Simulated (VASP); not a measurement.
# Hf4Ta (Pmmm) in VASP: relaxation of cell and atoms with PBE

Aim: the relaxation of cell and atoms of Hf4Ta with PBE.

All numbers are computed with VASP 6.6.1; they aren't measurements. Logs are shortened: lines on timing, memory, paths and dates and some standing lists are left out, and cuts for length are marked.

### 1 The cell of the first run

It takes space group Pmmm (No. 47, orthorhombic). Conventional cell: a = 3.019 Å, b = 6.017 Å, c = 6.926 Å, α = 90.00°, β = 90.00°, γ = 90.00°. Hf (site symmetry m) has 2 Ta at 2.87 Å and 6 Hf at 2.97 to 3.87 Å within 3.9 Å. Within 3.8 Å of Ta (site symmetry mmm) lie 8 Hf at 2.87 Å and 2 Ta at 3.02 Å.

The cell was generated, and may not be a known phase.

### 2 Relaxation of cell and atoms, PBE

Input file INCAR:

```
ALGO = Normal
EDIFF = 1E-7
EDIFFG = -0.01
ENCUT = 500
GGA = PE
GGA_COMPAT = F
IBRION = 2
ISIF = 3
ISMEAR = 0
LASPH = T
LCHARG = F
LREAL = F
LWAVE = F
NELM = 120
NELMIN = 4
NSW = 100
PREC = Accurate
SIGMA = 0.1
```

Input file KPOINTS:

```
k-points
0
Gamma
  12 6 6
```

Input file POSCAR:

```
Hf4Ta
1.0
    3.0194155650      0.0000000000      0.0000000000
    0.0000000000      6.0171458600      0.0000000000
    0.0000000000      0.0000000000      6.9258420078
Hf Ta
4 1
Direct
    0.0000000000      0.2534293859      0.2206704835
    0.0000000000      0.2534293859      0.7793295165
    0.0000000000      0.7465706141      0.7793295165
    0.0000000000      0.7465706141      0.2206704835
    0.5000000000      0.5000000000      0.5000000000
```

Potentials or basis: VASP PAW PBE potentials, release 64 (Hf_pv, Ta_pv).

Run with:

```console
$ cat potpaw_PBE.64/Hf_pv/POTCAR potpaw_PBE.64/Ta_pv/POTCAR > POTCAR
$ mpirun -np 1 vasp_std > vasp.out
```

OUTCAR:

```text
EDIFF = 1E-7
   EDIFFG = -0.01
   ENCUT = 500
   GGA = PE
   IBRION = 2
   ISIF = 3
   ISMEAR = 0
   LASPH = T
   LREAL = F
   NELM = 120
   NELMIN = 4
   NSW = 100
   PREC = Accurate

 ion  position               nearest neighbor table
   1  0.000  0.253  0.221-   5 2.87   5 2.87   4 2.97   4 3.05   2 3.06   2 3.87
   2  0.000  0.253  0.779-   5 2.87   5 2.87   3 2.97   3 3.05   1 3.06   1 3.87
   3  0.000  0.747  0.779-   5 2.87   5 2.87   2 2.97   2 3.05   4 3.06   4 3.87
   4  0.000  0.747  0.221-   5 2.87   5 2.87   1 2.97   1 3.05   3 3.06   3 3.87
   5  0.500  0.500  0.500-   1 2.87   2 2.87   3 2.87   4 2.87   1 2.87   2 2.87   3 2.87   4 2.87

  LATTYP: Found a simple orthorhombic cell.
 ALAT       =     3.0194155650
 B/A-ratio  =     1.9928180572
 C/A-ratio  =     2.2937690618

  Lattice vectors:

 A1 = (   3.0194155650,   0.0000000000,   0.0000000000)
 A2 = (   0.0000000000,   6.0171458600,   0.0000000000)
 A3 = (   0.0000000000,   0.0000000000,   6.9258420078)

Analysis of symmetry for initial positions (statically):
=====================================================================
 Subroutine PRICEL returns:
 Original cell was already a primitive cell.

 Routine SETGRP: Setting up the symmetry group for a
 simple orthorhombic supercell.

 Subroutine GETGRP returns: Found  8 space group operations
 (whereof  8 operations were pure point group operations)
 out of a pool of  8 trial point group operations.

The static configuration has the point symmetry D_2h.

Analysis of symmetry for dynamics (positions and initial velocities):
=====================================================================
 Subroutine PRICEL returns:
 Original cell was already a primitive cell.

 Routine SETGRP: Setting up the symmetry group for a
 simple orthorhombic supercell.

 Subroutine GETGRP returns: Found  8 space group operations
 (whereof  8 operations were pure point group operations)
 out of a pool of  8 trial point group operations.

The dynamic configuration has the point symmetry D_2h.

 Subroutine INISYM returns: Found  8 space group operations
 (whereof  8 operations are pure point group operations),
 and found     1 'primitive' translations

----------------------------------------------------------------------------------------

                                     Primitive cell

  volume of cell :     125.8305

  direct lattice vectors                    reciprocal lattice vectors
     3.019415565  0.000000000  0.000000000     0.331189920  0.000000000  0.000000000
     0.000000000  6.017145860  0.000000000     0.000000000  0.166191750  0.000000000
     0.000000000  0.000000000  6.925842008     0.000000000  0.000000000  0.144386776
[... 98 lines left out ...]
   POTIM  = 0.5000    time-step for ionic-motion
   TEBEG  =    0.0;   TEEND  =   0.0 temperature during run
   PSTRESS=    0.0 pullay stress
   NELECT =      51.0000    total number of electrons
   NUPDOWN=      -1.0000    fix difference up-down
   EMIN   =  10.00;   EMAX   =-10.00  energy-range for DOS
   EFERMI =   0.00;   METHOD = LEGACY
   ISMEAR =     0;   SIGMA  =   0.10  broadening in eV -4-tet -1-fermi 0-gaus
   EFERMI_NEDOS =   21; number of points for ismear=-14 and -15
   IALGO  =     38    algorithm
   IMIX   =      4    mixing-type and parameters
     AMIX     =   0.40;   BMIX     =  1.00
     AMIX_MAG =   1.60;   BMIX_MAG =  1.00
  volume/ion in A,a.u.               =      25.17       169.83
  Fermi-wavevector in a.u.,A,eV,Ry     =   1.211536  2.289471 19.970887  1.467819
  Thomas-Fermi vector in A             =   2.347048
   LORBIT       =      0    0 simple, 1 ext, 2 COOP (PROOUT), +10 PAW based schemes
   GGA     = PE    functional components
   LHFCALC =     F    Hartree Fock is set to
   AEXX    =    0.0000 exact exchange contribution
   IVDW    =     0    specifies the selected vdW correction
   LEPSILON=     F    determine dielectric tensor
   LRPA    =     F    only Hartree local field effects (RPA)
 conjugate gradient relaxation of ions
 non-spin polarized calculation
 Gauss-broadening in eV      SIGMA  =   0.10
  energy-cutoff  :      500.00
  volume of cell :      125.83
 maximum number of plane-waves:      3225
 NGX is ok and might be reduce to    24

--------------------------------------- Ionic step        1  -------------------------------------------

 number of electron      51.0000002 magnetization

 Free energy of the ion-electron system (eV)
  ---------------------------------------------------
  ext. energy  EPLUGINS =         0.00000000
  ---------------------------------------------------
  free energy    TOTEN  =       -47.58045810 eV

  energy without entropy =      -47.55157115  energy(sigma->0) =      -47.56601462

------------------------ aborting loop because EDIFF is reached ----------------------------------------

  FORCE on cell =-STRESS in cart. coord.  units (eV):
  Direction    XX          YY          ZZ          XY          YZ          ZX
  --------------------------------------------------------------------------------------
  -------------------------------------------------------------------------------------
  Total       -0.7334292     -0.0823177      0.0197362      0.0000000      0.0000000      0.0000000
  in kB       -9.3386219     -1.0481362      0.2512972      0.0000000      0.0000000      0.0000000
  external PRESSURE =      -3.3784870 kB  Pullay stress =       0.0000000 kB
[... 182 lines left out ...]
--------------------------------------- Ionic step        6  -------------------------------------------

 number of electron      50.9999999 magnetization

 Free energy of the ion-electron system (eV)
  ---------------------------------------------------
  ext. energy  EPLUGINS =         0.00000000
  ---------------------------------------------------
  free energy    TOTEN  =       -47.58308535 eV

  energy without entropy =      -47.55405238  energy(sigma->0) =      -47.56856886

 E-fermi :   3.6673     XC(G=0): -10.6324

 val. band max:        3.6655254010   @ k =   0.3333   0.0000   0.1667
 cond. band min:       3.6699794590   @ k =   0.0000   0.5000   0.3333
 fundamental gap:      0.0044540579
 Fermi energy:         3.6672615390

 k-point     1 :       0.0000    0.0000    0.0000
  band No.  band energies     occupation
      1     -30.1731      2.00000
      2     -30.1672      2.00000
      3     -29.8618      2.00000
      4     -27.2284      2.00000
      5     -27.1458      2.00000
      6     -27.0938      2.00000
[... 781 lines left out ...]
     29       4.9629      0.00000
     30       5.0404      0.00000

 [... further k-points ...]
[... 5 lines left out ...]
  --------------------------------------------------------------------------------------
  -------------------------------------------------------------------------------------
  Total        0.0022250     -0.0206635     -0.0088365      0.0000000      0.0000000      0.0000000
  in kB        0.0284614     -0.2643144     -0.1130304      0.0000000      0.0000000      0.0000000
  external PRESSURE =      -0.1162945 kB  Pullay stress =       0.0000000 kB
[... 20 lines left out ...]
  FREE ENERGIE OF THE ION-ELECTRON SYSTEM (eV)
  ---------------------------------------------------
  free  energy   TOTEN  =       -47.5830853457 eV

  energy  without entropy=      -47.5540523841  energy(sigma->0) =      -47.56856886

 reached required accuracy - stopping structural energy minimisation
```

Run time: 44 min. Hardware: 1 thread of Oxide Virtual Turin-like, shared host; peak memory 0.46 GiB.

What came out:

| Property | Result |
| --- | --- |
| Free energy | -47.5831 eV |
| Relaxed volume | 25.05 Å³/atom |
| Relaxed cell | a = 3.002 Å, b = 6.017 Å, c = 6.935 Å, α = 90.00°, β = 90.00°, γ = 90.00° |
| Space group after relaxing (to 0.1 Å) | Pmmm (No. 47) |
| Energy gained by relaxing | 0.5 meV/atom |
| Ionic steps | 6 |
| Pressure after relaxing | 0.0 GPa |
| Largest force after relaxing | 0.004 eV/Å |
| Band gap on the k mesh | zero (an odd number of electrons rules out a gap without spin polarisation) |

Forces in eV/Å, atoms in the order of the input:
```
Hf   0.000 -0.004 -0.001
Hf   0.000 -0.004  0.001
Hf   0.000  0.004  0.001
Hf   0.000  0.004 -0.001
Ta   0.000  0.000  0.000
```

The path:
| step | energy change (eV) | largest force (eV/Å) | pressure (GPa) | volume (Å³) |
| --- | --- | --- | --- | --- |
| 1 | 0.0000 | 0.0423 | -0.34 | 125.83 |
| 2 | -0.0018 | 0.0681 | 0.37 | 124.86 |
| 3 | -0.0021 | 0.0610 | 0.17 | 125.12 |
| 4 | -0.0025 | 0.0035 | -0.08 | 125.37 |
| 5 | -0.0026 | 0.0143 | -0.03 | 125.32 |
| 6 | -0.0026 | 0.0045 | -0.01 | 125.25 |

Final structure:
```yaml
crystal:
  lattice:
    - [3.00164, 0.00000, 0.00000]
    - [0.00000, 6.01725, 0.00000]
    - [0.00000, 0.00000, 6.93486]
  atoms:
    - { symbol: Hf, position: [0.00000, 0.25266, 0.22046] }
    - { symbol: Hf, position: [0.00000, 0.25266, 0.77954] }
    - { symbol: Hf, position: [0.00000, 0.74734, 0.77954] }
    - { symbol: Hf, position: [0.00000, 0.74734, 0.22046] }
    - { symbol: Ta, position: [0.50000, 0.50000, 0.50000] }
```

Levels at points of the mesh, in eV from the Fermi level:
```csv
k point,band 22,band 23,band 24,band 25,band 26,band 27,band 28,band 29
"(0.00, 0.00, 0.00)",-1.57,-1.25,-0.78,-0.53,-0.24,0.97,1.02,1.29
"(0.50, 0.00, 0.00)",-1.03,-0.75,-0.69,-0.61,-0.23,0.13,0.97,2.23
"(0.00, 0.50, 0.00)",-1.34,-1.20,-0.71,0.01,0.09,0.30,1.19,1.24
"(0.50, 0.50, 0.00)",-1.17,-1.09,-0.46,-0.06,0.34,0.51,0.91,1.10
"(0.00, 0.00, 0.50)",-1.70,-1.11,-0.96,-0.70,0.47,0.75,0.86,1.33
"(0.50, 0.00, 0.50)",-1.71,-1.58,-0.88,0.48,0.57,0.75,1.10,1.11
"(0.00, 0.50, 0.50)",-0.94,-0.75,-0.41,0.01,0.14,0.64,0.65,1.01
"(0.50, 0.50, 0.50)",-0.68,-0.58,-0.51,-0.49,-0.39,-0.16,0.55,1.03
```

Caveat: spin-orbit coupling is left out, which moves the levels of the heavy elements.
